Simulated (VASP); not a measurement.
# MgI2 in VASP: a series of runs

The runs below take MgI2 through relaxation of cell and atoms, single point, with r2SCAN, HSE06.

All numbers are computed with VASP 6.6.1; they aren't measurements. Logs are shortened: lines on timing, memory, paths and dates and some standing lists are left out, and cuts for length are marked.

## Step 1: The cell of the first run

The cell holds a slab with vacuum, 3 atoms: a = 4.207 Å, b = 4.207 Å, c = 30.415 Å, α = 90.00°, β = 90.00°, γ = 120.00°.

## Step 2: Relaxation of cell and atoms, r2SCAN

Input file POSCAR:

```
MgI2
1.0
    4.2065112264      0.0000000000      0.0000000000
   -2.1032556132      3.6429455834      0.0000000000
    0.0000000000      0.0000000000     30.4147164568
Mg I
1 2
Direct
    0.0000000000      0.0000000000      0.2959093836
    0.3333333333      0.6666666667      0.3509081060
    0.6666666667      0.3333333333      0.2409106613
```

Input file INCAR.step1:

```
PREC = Accurate
ENCUT = 600
ISMEAR = -1
SIGMA = 0.02
LREAL = False
LASPH = True
NELM = 60
LDIPOL = True
IDIPOL = 3
DIPOL = 0.5 0.5 0.296
GGA = PE
ALGO = Normal
EDIFF = 1E-4
LWAVE = True
LCHARG = False
```

Input file INCAR.step2:

```
PREC = Accurate
ENCUT = 600
EDIFF = 1E-7
ISMEAR = -1
SIGMA = 0.02
LREAL = False
LASPH = True
NELM = 60
ALGO = Normal
ISIF = 3
LWAVE = False
LCHARG = False
LDIPOL = True
IDIPOL = 3
DIPOL = 0.5 0.5 0.296
METAGGA = R2SCAN
LMIXTAU = True
IBRION = 2
NSW = 80
EDIFFG = -0.005
ISTART = 1
```

Input file KPOINTS:

```
regular mesh
0
Gamma
  6 6 1
```

Potentials or basis: VASP PAW PBE potentials, release 64 (Mg, I).

The run is started by

```sh
$ cat potpaw_PBE.64/Mg/POTCAR potpaw_PBE.64/I/POTCAR > POTCAR
$ cp INCAR.step1 INCAR
$ mpirun -np 1 vasp_std > vasp.out
$ cp INCAR.step2 INCAR
$ mpirun -np 1 vasp_std > vasp.out
```

OUTCAR:

```text
PREC = Accurate
   ENCUT = 600
   EDIFF = 1E-7
   ISMEAR = -1
   LREAL = False
   LASPH = True
   NELM = 60
   ISIF = 3
   METAGGA = R2SCAN
   IBRION = 2
   NSW = 80
   EDIFFG = -0.005
   ISTART = 1

 ion  position               nearest neighbor table
   1  0.000  0.000  0.296-   3 2.95   3 2.95   3 2.95   2 2.95   2 2.95   2 2.95
   2  0.333  0.667  0.351-   1 2.95   1 2.95   1 2.95
   3  0.667  0.333  0.241-   1 2.95   1 2.95   1 2.95

  LATTYP: Found a hexagonal cell.
 ALAT       =     4.2065112264
 C/A-ratio  =     7.2303899407

  Lattice vectors:

 A1 = (   4.2065112264,   0.0000000000,   0.0000000000)
 A2 = (  -2.1032556132,   3.6429455834,   0.0000000000)
 A3 = (   0.0000000000,   0.0000000000,  30.4147164568)

Analysis of symmetry for initial positions (statically):
=====================================================================
 Subroutine PRICEL returns:
 Original cell was already a primitive cell.

 Routine SETGRP: Setting up the symmetry group for a
 hexagonal supercell.

 Subroutine GETGRP returns: Found 12 space group operations
 (whereof  6 operations were pure point group operations)
 out of a pool of 24 trial point group operations.

The static configuration has the point symmetry C_3v.
 The point group associated with its full space group is D_3d.

Analysis of symmetry for dynamics (positions and initial velocities):
=====================================================================
 Subroutine PRICEL returns:
 Original cell was already a primitive cell.

 Routine SETGRP: Setting up the symmetry group for a
 hexagonal supercell.

 Subroutine GETGRP returns: Found 12 space group operations
 (whereof  6 operations were pure point group operations)
 out of a pool of 24 trial point group operations.

The dynamic configuration has the point symmetry C_3v.
 The point group associated with its full space group is D_3d.

 Subroutine INISYM returns: Found 12 space group operations
 (whereof  6 operations are pure point group operations),
 and found     1 'primitive' translations

----------------------------------------------------------------------------------------

                                     Primitive cell

  volume of cell :     466.0779

  direct lattice vectors                    reciprocal lattice vectors
     4.206511226  0.000000000  0.000000000     0.237726692  0.137251570  0.000000000
    -2.103255613  3.642945583  0.000000000     0.000000000  0.274503140  0.000000000
     0.000000000  0.000000000 30.414716457     0.000000000  0.000000000  0.032878820

  length of vectors
     4.206511226  4.206511226 30.414716457     0.274503140  0.274503140  0.032878820

  position of ions in fractional coordinates (direct lattice)
     0.000000000  0.000000000  0.295909384
     0.333333333  0.666666667  0.350908106
     0.666666667  0.333333333  0.240910661

  ion indices of the primitive-cell ions
   primitive index   ion index
                 1           1
                 2           2
                 3           3

----------------------------------------------------------------------------------------

 KPOINTS: regular mesh

Automatic generation of k-mesh.
 Grid dimensions read from file:
 generate k-points for:    6    6    1

 Generating k-lattice:

  Cartesian coordinates                     Fractional coordinates (reciprocal lattice)
     0.039621115  0.022875262  0.000000000     0.166666667 -0.000000000  0.000000000
     0.000000000  0.045750523  0.000000000     0.000000000  0.166666667  0.000000000
     0.000000000  0.000000000  0.032878820     0.000000000  0.000000000  1.000000000

  Length of vectors
     0.045750523  0.045750523  0.032878820

  Shift w.r.t. Gamma in fractional coordinates (k-lattice)
     0.000000000  0.000000000  0.000000000

 Subroutine IBZKPT returns following result:
 ===========================================

 Found      7 irreducible k-points:

 Following reciprocal coordinates:
            Coordinates               Weight
  0.000000  0.000000  0.000000      1.000000
  0.166667  0.000000  0.000000      6.000000
  0.333333 -0.000000  0.000000      6.000000
  0.500000  0.000000  0.000000      3.000000
  0.166667  0.166667  0.000000      6.000000
  0.333333  0.166667  0.000000     12.000000
  0.333333  0.333333  0.000000      2.000000
   k-points           NKPTS =      7   k-points in BZ     NKDIM =      7   number of bands    NBANDS=     12
   number of dos      NEDOS =    301   number of ions     NIONS =      3
   total plane-waves  NPLWV = 324000
   dimension x,y,z NGX =    36 NGY =   36 NGZ =  250
   dimension x,y,z NGXF=    72 NGYF=   72 NGZF=  500
   ions per type =               1   2
   NGX,Y,Z   is equivalent  to a cutoff of  14.23, 14.23, 13.66 a.u.
   NGXF,Y,Z  is equivalent  to a cutoff of  28.46, 28.46, 27.33 a.u.
 SYSTEM =  unknown system
   PREC   = accura    normal or accurate (medium, high low for compatibility)
   ISTART =      1    job   : 0-new  1-cont  2-samecut
   ICHARG =      0    charge: 1-file 2-atom 10-const
   ISPIN  =      1    spin polarized calculation?
   LNONCOLLINEAR =      F non collinear calculations
   LSORBIT =      F    spin-orbit coupling
   LASPH  =      T    aspherical Exc in radial PAW
   ENCUT  =  600.0 eV  44.10 Ry    6.64 a.u.   8.40  8.40 60.75*2*pi/ulx,y,z
   NELM   =     60;   NELMIN=  2; NELMDL=  0     # of ELM steps
   EDIFF  = 0.1E-06   stopping-criterion for ELM
   LREAL  =      F    real-space projection
   EDIFFG = -.5E-02   stopping-criterion for IOM
   NSW    =     80    number of steps for IOM
   IBRION =      2    ionic relax: 0-MD 1-quasi-New 2-CG
   NFREE  =      1    steps in history (QN), initial steepest desc. (CG)
   ISIF   =      3    stress and relaxation
   ISYM   =      2    0-nonsym 1-usesym 2-fastsym
   POTIM  = 0.5000    time-step for ionic-motion
   TEBEG  =    0.0;   TEEND  =   0.0 temperature during run
   PSTRESS=    0.0 pullay stress
   NELECT =      16.0000    total number of electrons
   NUPDOWN=      -1.0000    fix difference up-down
   EMIN   =  10.00;   EMAX   =-10.00  energy-range for DOS
   EFERMI =   0.00;   METHOD = LEGACY
   ISMEAR =    -1;   SIGMA  =   0.02  broadening in eV -4-tet -1-fermi 0-gaus
   EFERMI_NEDOS =   21; number of points for ismear=-14 and -15
   IALGO  =     38    algorithm
   IMIX   =      4    mixing-type and parameters
     AMIX     =   0.40;   BMIX     =  1.00
     AMIX_MAG =   1.60;   BMIX_MAG =  1.00
  volume/ion in A,a.u.               =     155.36      1048.42
  Fermi-wavevector in a.u.,A,eV,Ry     =   0.532062  1.005451  3.851668  0.283090
  Thomas-Fermi vector in A             =   1.555374
   LORBIT       =      0    0 simple, 1 ext, 2 COOP (PROOUT), +10 PAW based schemes
   METAGGA = R2SCAN    functional components
   LHFCALC =     F    Hartree Fock is set to
   AEXX    =    0.0000 exact exchange contribution
   IVDW    =     0    specifies the selected vdW correction
   LEPSILON=     F    determine dielectric tensor
   LRPA    =     F    only Hartree local field effects (RPA)
 conjugate gradient relaxation of ions
 non-spin polarized calculation
  energy-cutoff  :      600.00
  volume of cell :      466.08
 maximum number of plane-waves:     15703
 NGX is ok and might be reduce to    36
   NGX = 17   NGY = 17   NGZ =121

--------------------------------------- Ionic step        1  -------------------------------------------

 number of electron      15.9999999 magnetization

 dipolmoment           0.000000      0.000000      0.000000 electrons x Angstroem

 Free energy of the ion-electron system (eV)
  ---------------------------------------------------
  ext. energy  EPLUGINS =         0.00000000
  ---------------------------------------------------
  free energy    TOTEN  =       -56.89814214 eV

  energy without entropy =      -56.89814214  energy(sigma->0) =      -56.89814214

------------------------ aborting loop because EDIFF is reached ----------------------------------------

  FORCE on cell =-STRESS in cart. coord.  units (eV):
  Direction    XX          YY          ZZ          XY          YZ          ZX
  --------------------------------------------------------------------------------------
  -------------------------------------------------------------------------------------
  Total       -0.3620126     -0.3620126     -0.3124559     -0.0000000     -0.0000000      0.0000000
  in kB       -1.2444450     -1.2444450     -1.0740902     -0.0000000     -0.0000000      0.0000000
  external PRESSURE =      -1.1876601 kB  Pullay stress =       0.0000000 kB
[... 92 lines left out ...]
  FREE ENERGIE OF THE ION-ELECTRON SYSTEM (eV)
  ---------------------------------------------------
  free  energy   TOTEN  =       -56.9012584514 eV

  energy  without entropy=      -56.9012584514  energy(sigma->0) =      -56.90125845

 dipolmoment           0.000000      0.000000     -0.000000 electrons x Angstroem

--------------------------------------- Ionic step        4  -------------------------------------------

 number of electron      16.0000000 magnetization

------------------------ aborting loop because EDIFF is reached ----------------------------------------
[... 69 lines left out ...]
--------------------------------------- Ionic step        6  -------------------------------------------

 number of electron      16.0000000 magnetization

 dipolmoment          -0.000000     -0.000000      0.000000 electrons x Angstroem

 Free energy of the ion-electron system (eV)
  ---------------------------------------------------
  ext. energy  EPLUGINS =         0.00000000
  ---------------------------------------------------
  free energy    TOTEN  =       -56.90127972 eV

  energy without entropy =      -56.90127972  energy(sigma->0) =      -56.90127972

 E-fermi :  -4.3891     XC(G=0):  -2.1015

 val. band max:       -4.8437818473   @ k =   0.0000   0.0000   0.0000
 cond. band min:      -0.5680812988   @ k =   0.5000   0.0000   0.0000
 fundamental gap:      4.2757005486
 Fermi energy:        -4.3890867997

 k-point     1 :       0.0000    0.0000    0.0000
  band No.  band energies     occupation
      1     -17.0095      2.00000
      2     -16.4439      2.00000
      3      -7.7530      2.00000
      4      -5.4348      2.00000
      5      -5.1421      2.00000
      6      -5.1421      2.00000
      7      -4.8438      2.00000
      8      -4.8438      2.00000
      9       0.0361      0.00000
     10       0.7729      0.00000
     11       1.9042      0.00000
     12       1.9193      0.00000
[... 78 lines left out ...]
      1     -16.1830      2.00000
      2     -16.1830      2.00000
      3      -7.9119      2.00000
      4      -7.2502      2.00000
      5      -7.2502      2.00000
      6      -6.7206      2.00000
      7      -5.5591      2.00000
      8      -5.5591      2.00000
      9       0.2723      0.00000
     10       2.3614      0.00000
     11       2.3615      0.00000
     12       3.8038      0.00000

------------------------ aborting loop because EDIFF is reached ----------------------------------------

 vacuum level on the upper side and lower side of the slab       (xc-potential included)        -0.003        -0.003

  FORCE on cell =-STRESS in cart. coord.  units (eV):
  Direction    XX          YY          ZZ          XY          YZ          ZX
  --------------------------------------------------------------------------------------
  -------------------------------------------------------------------------------------
  Total       -0.0034544     -0.0034544      0.0050200     -0.0000000      0.0000000      0.0000000
  in kB       -0.0120653     -0.0120653      0.0175337     -0.0000000      0.0000000      0.0000000
  external PRESSURE =      -0.0021990 kB  Pullay stress =       0.0000000 kB
[... 18 lines left out ...]
  FREE ENERGIE OF THE ION-ELECTRON SYSTEM (eV)
  ---------------------------------------------------
  free  energy   TOTEN  =       -56.9012797163 eV

  energy  without entropy=      -56.9012797163  energy(sigma->0) =      -56.90127972

 reached required accuracy - stopping structural energy minimisation

 vacuum level on the upper side and lower side of the slab         1.930         1.930
```

Wall time 72 min (1 thread of Intel Xeon 8259CL, shared host); peak memory 0.87 GiB.

What came out:

```
Free energy                           : -56.9013 eV
Relaxed cell                          : a = 4.182 Å, b = 4.182 Å, c = 30.285 Å, α = 90.00°, β = 90.00°, γ = 120.00°
Space group after relaxing (to 0.1 Å) : P-3m1 (No. 164)
Energy gained by relaxing             : 1.0 meV/atom
Ionic steps                           : 6
Largest force after relaxing          : 0.005 eV/Å
Band gap on the k mesh                : 4.28 eV (least direct gap 4.71 eV)
```

Forces on the atoms (eV/Å):
```
Mg   0.000  0.000  0.000
I    0.000  0.000  0.005
I    0.000  0.000 -0.005
```

The path:
```tsv
step	energy change (eV)	largest force (eV/Å)	pressure (GPa)	volume (Å³)
1	0.0000	0.0902	-0.12	466.08
2	-0.0029	0.0165	0.01	458.35
3	-0.0031	0.0069	0.00	459.01
4	-0.0031	0.0088	0.00	458.87
5	-0.0031	0.0063	0.00	458.77
6	-0.0031	0.0047	0.00	458.71
```

Final structure:
```
CELL_PARAMETERS angstrom
4.18206 0.00000 0.00000
-2.09103 3.62177 0.00000
0.00000 0.00000 30.28511
ATOMIC_POSITIONS crystal
Mg 0.00000 0.00000 0.29591
I 0.33333 0.66667 0.35080
I 0.66667 0.33333 0.24102
```

Caveat: the PAW data sets were made with another functional, which shifts forces and pressure a little; spin-orbit coupling is left out, which moves the levels of the heavy elements.

## Step 3: Single point, HSE06

This run uses another cell than the first one.

Input file POSCAR:

```
MgI2
1.0
    4.1793554465      0.0000000000      0.0000000000
   -2.0896777233      3.6194279881      0.0000000000
    0.0000000000      0.0000000000     30.4147164568
Mg I
1 2
Direct
    0.0000000000      0.0000000000      0.2959093836
    0.3333333333      0.6666666667      0.3503990605
    0.6666666667      0.3333333333      0.2414197068
```

Input file INCAR.step1:

```
PREC = Accurate
ENCUT = 520
EDIFF = 1E-5
ISMEAR = -1
SIGMA = 0.02
LREAL = False
LASPH = True
NELM = 80
ALGO = Normal
ISIF = 2
LWAVE = True
LCHARG = False
LDIPOL = True
IDIPOL = 3
DIPOL = 0.5 0.5 0.296
NBANDS = 15
GGA = PE
```

Input file INCAR.step2:

```
PREC = Accurate
ENCUT = 520
EDIFF = 1E-6
ISMEAR = -1
SIGMA = 0.02
LREAL = False
LASPH = True
NELM = 80
ALGO = Normal
ISIF = 2
LWAVE = False
LCHARG = False
LDIPOL = True
IDIPOL = 3
DIPOL = 0.5 0.5 0.296
GGA = PE
LHFCALC = True
HFSCREEN = 0.2079
PRECFOCK = Normal
NBANDS = 15
ISTART = 1
```

Input file KPOINTS:

```
Automatic mesh
0
Gamma
  6 6 1
```

Potentials or basis: VASP PAW PBE potentials, release 64 (Mg, I).

The run is started by

```sh
$ cat potpaw_PBE.64/Mg/POTCAR potpaw_PBE.64/I/POTCAR > POTCAR
$ cp INCAR.step1 INCAR
$ mpirun -np 1 vasp_std > vasp.out
$ cp INCAR.step2 INCAR
$ mpirun -np 1 vasp_std > vasp.out
```

It took 29 min on 1 thread of Intel Xeon 8259CL, shared host; peak memory 0.75 GiB.

Results (log left out):

* Free energy: -9.2096 eV
* Largest force: 0.023 eV/Å
* Band gap on the k mesh: 4.62 eV (least direct gap 5.05 eV)

Forces on the atoms (eV/Å):
```
Mg   0.000  0.000  0.000
I    0.000  0.000 -0.023
I    0.000  0.000  0.023
```

Levels at points of the mesh, in eV from the valence-band top:
```tsv
k point	band 5	band 6	band 7	band 8	band 9	band 10	band 11	band 12
(0.00, 0.00, 0.00)	-0.31	-0.31	0.00	0.00	5.05	5.88	6.86	6.94
(0.50, 0.00, 0.00)	-1.40	-1.26	-0.70	-0.45	4.62	6.50	6.71	7.68
```

Caveat: the PAW data sets were made with another functional, which shifts forces and pressure a little; spin-orbit coupling is left out, which moves the levels of the heavy elements.

## Step 4: Relaxation of cell and atoms, HSE06

This run uses another cell than the first one.

Input file POSCAR:

```
MgI2
1.0
    4.1888055836      0.0000000000      0.0000000000
   -2.0944027918      3.6276120469      0.0000000000
    0.0000000000      0.0000000000     30.4147164568
Mg I
1 2
Direct
    0.0000000000      0.0000000000      0.2959093836
    0.3333333333      0.6666666667      0.3506551177
    0.6666666667      0.3333333333      0.2411636496
```

Input file INCAR.step1:

```
SYSTEM = MgI2
PREC = Accurate
ENCUT = 600
EDIFF = 1E-5
ISMEAR = -1
SIGMA = 0.02
LREAL = .False.
LASPH = .True.
NELM = 80
ALGO = Normal
LWAVE = .True.
LCHARG = .False.
LDIPOL = .True.
IDIPOL = 3
DIPOL = 0.5 0.5 0.296
GGA = PE
NBANDS = 15
KPAR = 4
```

Input file INCAR.step2:

```
SYSTEM = MgI2
PREC = Accurate
ENCUT = 600
EDIFF = 1E-6
ISMEAR = -1
SIGMA = 0.02
LREAL = .False.
LASPH = .True.
NELM = 80
ALGO = Normal
ISIF = 3
LWAVE = .False.
LCHARG = .False.
LDIPOL = .True.
IDIPOL = 3
DIPOL = 0.5 0.5 0.296
GGA = PE
LHFCALC = .True.
HFSCREEN = 0.2079
PRECFOCK = Normal
IBRION = 2
NSW = 80
EDIFFG = -0.005
ISTART = 1
KPAR = 4
```

Input file KPOINTS:

```
Automatic mesh
0
Gamma
  6 6 1
  0 0 0
```

The run is started by

```sh
$ cat potpaw_PBE.64/Mg/POTCAR potpaw_PBE.64/I/POTCAR > POTCAR
$ cp INCAR.step1 INCAR
$ mpirun -np 4 vasp_std > vasp.out
$ cp INCAR.step2 INCAR
$ mpirun -np 4 vasp_std > vasp.out
```

Run time: 23 min. Hardware: 4 MPI ranks of Intel Xeon Platinum 8488C (Sapphire Rapids), shared host; peak memory 0.94 GiB.

It converged, with:

* Free energy: -9.2101 eV
* Relaxed cell: a = 4.171 Å, b = 4.171 Å, c = 30.291 Å, α = 90.00°, β = 90.00°, γ = 120.00°
* Space group after relaxing (to 0.1 Å): P-3m1 (No. 164)
* Energy gained by relaxing: 0.7 meV/atom
* Ionic steps: 3
* Largest force after relaxing: 0.004 eV/Å
* Band gap on the k mesh: 4.62 eV (least direct gap 5.07 eV)

Forces on the atoms (eV/Å):
```
Mg   0.000  0.000  0.000
I    0.000  0.000  0.004
I    0.000  0.000 -0.004
```

The path:
```
step  energy change (eV)  largest force (eV/Å)  pressure (GPa)  volume (Å³)
   1              0.0000                0.0784           -0.10       462.16
   2             -0.0019                0.0100            0.01       456.05
   3             -0.0020                0.0035            0.00       456.46
```

Final structure:
```
CELL_PARAMETERS angstrom
4.17136 0.00000 0.00000
-2.08568 3.61250 0.00000
0.00000 0.00000 30.29147
ATOMIC_POSITIONS crystal
Mg 0.00000 0.00000 0.29591
I 0.33333 0.66667 0.35054
I 0.66667 0.33333 0.24128
```

Levels at points of the mesh, in eV from the valence-band top:
| k point | band 6 | band 7 | band 8 | band 9 | band 10 | band 11 |
| --- | --- | --- | --- | --- | --- | --- |
| (0.00, 0.00, 0.00) | -0.31 | 0.00 | 0.00 | 5.07 | 5.89 | 6.85 |
| (0.50, 0.00, 0.00) | -1.27 | -0.71 | -0.46 | 4.62 | 6.50 | 6.70 |

Caveat: the PAW data sets were made with another functional, which shifts forces and pressure a little; spin-orbit coupling is left out, which moves the levels of the heavy elements.

## Step 5: The runs side by side

```tsv
task	level	cell	cutoff (eV)	grid for exact exchange (PRECFOCK)	share of exact exchange	screening parameter	gap on the mesh (eV)	relaxed volume (Å³/atom)
relaxation of cell and atoms	r2SCAN	relaxed from a = 4.207, b = 4.207, c = 30.415 Å, angles 90.0, 90.0, 120.0°, 3 atoms, atomic positions A	600	-	-	-	4.28	152.90
single point	HSE06	a = 4.179, b = 4.179, c = 30.415 Å, angles 90.0, 90.0, 120.0°, 3 atoms, atomic positions B	520	Normal	0.25	0.2079 1/Å	4.62	-
relaxation of cell and atoms	HSE06	relaxed from a = 4.189, b = 4.189, c = 30.415 Å, angles 90.0, 90.0, 120.0°, 3 atoms, atomic positions C	600	Normal	0.25	0.2079 1/Å	4.62	152.15
```

Alike in all rows: potentials or basis VASP PAW PBE potentials, release 64 (Mg, I); no spin polarisation; k mesh 6 × 6 × 1; smearing fermi-dirac 0.02 eV.

Caveats: the PAW data sets were made with another functional, which shifts forces and pressure a little; spin-orbit coupling is left out, which moves the levels of the heavy elements.

Absolute energies hang on the potentials; compare differences alone.
